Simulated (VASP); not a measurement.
# TaWSeS3 (an interface model) in VASP: single point with PBEsol+D3(BJ)

Aim: the single point of TaWSeS3 (an interface model) with PBEsol+D3(BJ).

All numbers are computed with VASP 6.6.1; they aren't measurements. Logs are shortened: lines on timing, memory, paths and dates and some standing lists are left out, and cuts for length are marked.

## Step 1: The cell of the first run

The cell holds layers of an interface, 6 atoms: a = 3.274 Å, b = 3.274 Å, c = 24.520 Å, α = 90.00°, β = 90.00°, γ = 120.00°.

## Step 2: Single point, PBEsol+D3(BJ)

Input file INCAR:

```
ALGO = Normal ; DIPOL = 0.5 0.5 0.499
EDIFF = 1E-6 ; ENCUT = 400
GGA = PS ; GGA_COMPAT = F
IDIPOL = 3 ; ISIF = 2
ISMEAR = 0 ; IVDW = 12
LASPH = T ; LCHARG = F
LDIPOL = T ; LREAL = F
LWAVE = F ; NBANDS = 34
NELM = 120 ; NELMDL = -8
PREC = Accurate ; SIGMA = 0.04
```

Input file KPOINTS:

```
k-points
0
Gamma
  12 12 1
```

Input file POSCAR:

```
TaWSeS3
1.0
    3.2742289473      0.0000000000      0.0000000000
   -1.6371144736      2.8355654461      0.0000000000
    0.0000000000      0.0000000000     24.5200000000
S Ta W Se
3 1 1 1
Direct
    0.6666666667      0.3333333333      0.3190976694
    0.6666666667      0.3333333333      0.4464119085
    0.0000000000      0.0000000000      0.5510867541
    0.3333333333      0.6666666667      0.3830768074
    0.3333333333      0.6666666667      0.6120299684
    0.0000000000      0.0000000000      0.6805481156
```

Potentials or basis: VASP PAW PBE potentials, release 64 (S, Ta_pv, W_sv, Se).

Run with:

```sh
$ cat potpaw_PBE.64/S/POTCAR potpaw_PBE.64/Ta_pv/POTCAR potpaw_PBE.64/W_sv/POTCAR potpaw_PBE.64/Se/POTCAR > POTCAR
$ mpirun -np 1 vasp_std > vasp.out
```

OUTCAR:

```text
EDIFF = 1E-6
   ENCUT = 400
   GGA = PS
   ISIF = 2
   ISMEAR = 0
   IVDW = 12
   LASPH = T
   LREAL = F
   NELM = 120
   NELMDL = -8
   PREC = Accurate
 IVDW          = 12

 ion  position               nearest neighbor table
   1  0.667  0.333  0.319-   4 2.46   4 2.46   4 2.46
   2  0.667  0.333  0.446-   4 2.45   4 2.45   4 2.45
   3  0.000  0.000  0.551-   5 2.41   5 2.41   5 2.41
   4  0.333  0.667  0.383-   2 2.45   2 2.45   2 2.45   1 2.46   1 2.46   1 2.46
   5  0.333  0.667  0.612-   3 2.41   3 2.41   3 2.41   6 2.53   6 2.53   6 2.53
   6  0.000  0.000  0.681-   5 2.53   5 2.53   5 2.53

  LATTYP: Found a hexagonal cell.
 ALAT       =     3.2742289473
 C/A-ratio  =     7.4887860301

  Lattice vectors:

 A1 = (   3.2742289473,   0.0000000000,   0.0000000000)
 A2 = (  -1.6371144736,   2.8355654461,   0.0000000000)
 A3 = (   0.0000000000,   0.0000000000,  24.5200000000)

Analysis of symmetry for initial positions (statically):
=====================================================================
 Subroutine PRICEL returns:
 Original cell was already a primitive cell.

 Routine SETGRP: Setting up the symmetry group for a
 hexagonal supercell.

 Subroutine GETGRP returns: Found  6 space group operations
 (whereof  6 operations were pure point group operations)
 out of a pool of 24 trial point group operations.

The static configuration has the point symmetry C_3v.

Analysis of symmetry for dynamics (positions and initial velocities):
=====================================================================
 Subroutine PRICEL returns:
 Original cell was already a primitive cell.

 Routine SETGRP: Setting up the symmetry group for a
 hexagonal supercell.

 Subroutine GETGRP returns: Found  6 space group operations
 (whereof  6 operations were pure point group operations)
 out of a pool of 24 trial point group operations.

The dynamic configuration has the point symmetry C_3v.

 Subroutine INISYM returns: Found  6 space group operations
 (whereof  6 operations are pure point group operations),
 and found     1 'primitive' translations

----------------------------------------------------------------------------------------

                                     Primitive cell

  volume of cell :     227.6508

  direct lattice vectors                    reciprocal lattice vectors
     3.274228947  0.000000000  0.000000000     0.305415417  0.176331673  0.000000000
    -1.637114474  2.835565446  0.000000000     0.000000000  0.352663347  0.000000000
     0.000000000  0.000000000 24.520000000     0.000000000  0.000000000  0.040783034

  length of vectors
     3.274228947  3.274228947 24.520000000     0.352663347  0.352663347  0.040783034

  position of ions in fractional coordinates (direct lattice)
     0.666666667  0.333333333  0.319097669
     0.666666667  0.333333333  0.446411908
     0.000000000  0.000000000  0.551086754
     0.333333333  0.666666667  0.383076807
     0.333333333  0.666666667  0.612029968
     0.000000000  0.000000000  0.680548116

  ion indices of the primitive-cell ions
   primitive index   ion index
                 1           1
                 2           2
                 3           3
                 4           4
                 5           5
                 6           6

----------------------------------------------------------------------------------------

 KPOINTS: k-points

Automatic generation of k-mesh.
 Grid dimensions read from file:
 generate k-points for:   12   12    1

 Generating k-lattice:

  Cartesian coordinates                     Fractional coordinates (reciprocal lattice)
     0.025451285  0.014694306  0.000000000     0.083333333  0.000000000  0.000000000
     0.000000000  0.029388612  0.000000000     0.000000000  0.083333333  0.000000000
     0.000000000  0.000000000  0.040783034     0.000000000  0.000000000  1.000000000

  Length of vectors
     0.029388612  0.029388612  0.040783034

  Shift w.r.t. Gamma in fractional coordinates (k-lattice)
     0.000000000  0.000000000  0.000000000

 Subroutine IBZKPT returns following result:
 ===========================================

 Found     19 irreducible k-points:

 Following reciprocal coordinates:
            Coordinates               Weight
  0.000000  0.000000  0.000000      1.000000
  0.083333 -0.000000  0.000000      6.000000
  0.166667 -0.000000  0.000000      6.000000
  0.250000 -0.000000  0.000000      6.000000
  0.333333 -0.000000  0.000000      6.000000
  0.416667 -0.000000  0.000000      6.000000
[... 11 lines left out ...]
  0.333333  0.250000  0.000000     12.000000
  0.333333  0.333333  0.000000      2.000000
   k-points           NKPTS =     19   k-points in BZ     NKDIM =     19   number of bands    NBANDS=     34
   number of dos      NEDOS =    301   number of ions     NIONS =      6
   total plane-waves  NPLWV =  92160
   dimension x,y,z NGX =    24 NGY =   24 NGZ =  160
   dimension x,y,z NGXF=    48 NGYF=   48 NGZF=  320
   ions per type =               3   1   1   1
   NGX,Y,Z   is equivalent  to a cutoff of  12.19, 12.19, 10.85 a.u.
   NGXF,Y,Z  is equivalent  to a cutoff of  24.37, 24.37, 21.70 a.u.
 SYSTEM =  unknown system
   PREC   = accura    normal or accurate (medium, high low for compatibility)
   ISTART =      0    job   : 0-new  1-cont  2-samecut
   ICHARG =      2    charge: 1-file 2-atom 10-const
   ISPIN  =      1    spin polarized calculation?
   LNONCOLLINEAR =      F non collinear calculations
   LSORBIT =      F    spin-orbit coupling
   LASPH  =      T    aspherical Exc in radial PAW
   ENCUT  =  400.0 eV  29.40 Ry    5.42 a.u.   5.34  5.34 39.99*2*pi/ulx,y,z
   NELM   =    120;   NELMIN=  2; NELMDL= -8     # of ELM steps
   EDIFF  = 0.1E-05   stopping-criterion for ELM
   LREAL  =      F    real-space projection
   EDIFFG = 0.1E-04   stopping-criterion for IOM
   NSW    =      0    number of steps for IOM
   IBRION =     -1    ionic relax: 0-MD 1-quasi-New 2-CG
   NFREE  =      0    steps in history (QN), initial steepest desc. (CG)
   ISIF   =      2    stress and relaxation
   ISYM   =      2    0-nonsym 1-usesym 2-fastsym
   POTIM  = 0.5000    time-step for ionic-motion
   TEBEG  =    0.0;   TEEND  =   0.0 temperature during run
   PSTRESS=    0.0 pullay stress
   NELECT =      49.0000    total number of electrons
   NUPDOWN=      -1.0000    fix difference up-down
   EMIN   =  10.00;   EMAX   =-10.00  energy-range for DOS
   EFERMI =   0.00;   METHOD = LEGACY
   ISMEAR =     0;   SIGMA  =   0.04  broadening in eV -4-tet -1-fermi 0-gaus
   EFERMI_NEDOS =   21; number of points for ismear=-14 and -15
   IALGO  =     38    algorithm
   IMIX   =      4    mixing-type and parameters
     AMIX     =   0.40;   BMIX     =  1.00
     AMIX_MAG =   1.60;   BMIX_MAG =  1.00
  volume/ion in A,a.u.               =      37.94       256.04
  Fermi-wavevector in a.u.,A,eV,Ry     =   0.981109  1.854027 13.096618  0.962574
  Thomas-Fermi vector in A             =   2.112090
   LORBIT       =      0    0 simple, 1 ext, 2 COOP (PROOUT), +10 PAW based schemes
   GGA     = PS    functional components
   LHFCALC =     F    Hartree Fock is set to
   AEXX    =    0.0000 exact exchange contribution
   IVDW    =    12    specifies the selected vdW correction
   LEPSILON=     F    determine dielectric tensor
   LRPA    =     F    only Hartree local field effects (RPA)
 non-spin polarized calculation
 Gauss-broadening in eV      SIGMA  =   0.04
  energy-cutoff  :      400.00
  volume of cell :      227.65
 maximum number of plane-waves:      4219
 NGX is ok and might be reduce to    24
   NGX = 11   NGY = 11   NGZ = 79

 dipolmoment           0.000000      0.000000      0.963401 electrons x Angstroem

 number of electron      48.9999996 magnetization

 dipolmoment           0.000000      0.000000     -0.060837 electrons x Angstroem

 Free energy of the ion-electron system (eV)
  ---------------------------------------------------
  ext. energy  EPLUGINS =         0.00000000
  ---------------------------------------------------
  free energy    TOTEN  =       -48.76846851 eV

  energy without entropy =      -48.76718679  energy(sigma->0) =      -48.76782765

 E-fermi :   0.1492     XC(G=0):  -5.7713

 val. band max:        0.1367525864   @ k =   0.2500  -0.0000   0.0000
 cond. band min:       0.1897208218   @ k =   0.0000   0.0000   0.0000
 fundamental gap:      0.0529682354
 Fermi energy:         0.1492307999

 k-point     1 :       0.0000    0.0000    0.0000
  band No.  band energies     occupation
      1     -74.2055      2.00000
      2     -38.4414      2.00000
      3     -38.3285      2.00000
      4     -38.3285      2.00000
      5     -34.1794      2.00000
      6     -34.0349      2.00000
[... 26 lines left out ...]
     33       3.6300      0.00000
     34       4.3239      0.00000

 k-point     2 :       0.0833   -0.0000    0.0000
  band No.  band energies     occupation
      1     -74.2047      2.00000
      2     -38.4383      2.00000
      3     -38.3457      2.00000
      4     -38.3325      2.00000
      5     -34.1746      2.00000
      6     -34.0602      2.00000
[... 26 lines left out ...]
     33       3.7923      0.00000
     34       4.6155      0.00000

 k-point     3 :       0.1667   -0.0000    0.0000
  band No.  band energies     occupation
      1     -74.2027      2.00000
      2     -38.4296      2.00000
      3     -38.3922      2.00000
      4     -38.3434      2.00000
      5     -34.1614      2.00000
      6     -34.1289      2.00000
[... 26 lines left out ...]
     33       4.3177      0.00000
     34       5.0802      0.00000

 k-point     4 :       0.2500   -0.0000    0.0000
  band No.  band energies     occupation
      1     -74.1999      2.00000
      2     -38.4552      2.00000
      3     -38.4178      2.00000
      4     -38.3583      2.00000
      5     -34.2214      2.00000
      6     -34.1432      2.00000
[... 26 lines left out ...]
     33       4.8887      0.00000
     34       5.6592      0.00000

 k-point     5 :       0.3333   -0.0000    0.0000
  band No.  band energies     occupation
      1     -74.1971      2.00000
      2     -38.5174      2.00000
      3     -38.4060      2.00000
      4     -38.3731      2.00000
      5     -34.3121      2.00000
      6     -34.1251      2.00000
[... 436 lines left out ...]
 k-point    17 :       0.2500    0.2500    0.0000
  band No.  band energies     occupation
      1     -74.1943      2.00000
      2     -38.5330      2.00000
      3     -38.4350      2.00000
      4     -38.3941      2.00000
      5     -34.3343      2.00000
      6     -34.1897      2.00000
[... 26 lines left out ...]
     33       5.7399      0.00000
     34       6.4324      0.00000

 k-point    18 :       0.3333    0.2500    0.0000
  band No.  band energies     occupation
      1     -74.1932      2.00000
      2     -38.5363      2.00000
      3     -38.4600      2.00000
      4     -38.3898      2.00000
      5     -34.3388      2.00000
      6     -34.2262      2.00000
[... 26 lines left out ...]
     33       5.5872      0.00000
     34       6.2698      0.00000

 k-point    19 :       0.3333    0.3333    0.0000
  band No.  band energies     occupation
      1     -74.1929      2.00000
      2     -38.5176      2.00000
      3     -38.4892      2.00000
      4     -38.3882      2.00000
      5     -34.3118      2.00000
      6     -34.2685      2.00000
[... 26 lines left out ...]
     33       5.7450      0.00000
     34       6.2402      0.00000

------------------------ aborting loop because EDIFF is reached ----------------------------------------

 vacuum level on the upper side and lower side of the slab       (xc-potential included)        -0.779         0.388

 Edisp (eV)   -1.98754

 E8    (eV) :    -1.3342

  FORCE on cell =-STRESS in cart. coord.  units (eV):
  Direction    XX          YY          ZZ          XY          YZ          ZX
  --------------------------------------------------------------------------------------
  -------------------------------------------------------------------------------------
  Total      -2.71957    -2.71957     0.16682    -0.00000     0.00000     0.00000
  in kB     -19.13996   -19.13996     1.17405    -0.00000     0.00000     0.00000
  external pressure =      -12.37 kB  Pullay stress =        0.00 kB

 VOLUME and BASIS-vectors are now :
 -----------------------------------------------------------------------------
  energy-cutoff  :      400.00
  volume of cell :      227.65
      direct lattice vectors                 reciprocal lattice vectors
     3.274228947  0.000000000  0.000000000     0.305415417  0.176331673  0.000000000
    -1.637114474  2.835565446  0.000000000     0.000000000  0.352663347  0.000000000
     0.000000000  0.000000000 24.520000000     0.000000000  0.000000000  0.040783034

 POSITION                                       TOTAL-FORCE (eV/Angst)
 -----------------------------------------------------------------------------------
      1.63711      0.94519      7.82427        -0.000000     -0.000000     -0.023095
      1.63711      0.94519     10.94602        -0.000000      0.000000      0.019622
      0.00000      0.00000     13.51265         0.000000      0.000000     -0.019663
     -0.00000      1.89038      9.39304         0.000000     -0.000000     -0.003832
     -0.00000      1.89038     15.00697        -0.000000      0.000000     -0.031497
      0.00000      0.00000     16.68704         0.000000      0.000000      0.058465
 -----------------------------------------------------------------------------------
    total drift:                                0.000000      0.000000     -0.000173

  FREE ENERGIE OF THE ION-ELECTRON SYSTEM (eV)
  ---------------------------------------------------
  free  energy   TOTEN  =       -50.7560070542 eV

  energy  without entropy=      -50.7547253342  energy(sigma->0) =      -50.75536619

 vacuum level on the upper side and lower side of the slab         4.774         5.973
```

Wall time 6.9 min (1 thread of Intel Xeon 8481C, shared host); peak memory 0.36 GiB.

What came out:

- Free energy: -50.7560 eV
- Largest force: 0.058 eV/Å
- Band gap on the k mesh: zero (an odd number of electrons rules out a gap without spin polarisation)
- Dispersion energy per atom: -0.331 eV

Forces on the atoms (eV/Å):
```
S    0.000  0.000 -0.023
S    0.000  0.000  0.020
S    0.000  0.000 -0.020
Ta   0.000  0.000 -0.004
W    0.000  0.000 -0.031
Se   0.000  0.000  0.058
```

Caveat: the PAW data sets were made with another functional, which shifts forces and pressure a little; spin-orbit coupling is left out, which moves the levels of the heavy elements; an odd number of electrons without spin polarisation forces a metal; a magnetic or distorted state may lie lower.

The gap in the log of VASP goes by the Fermi energy; the results here count the filled bands.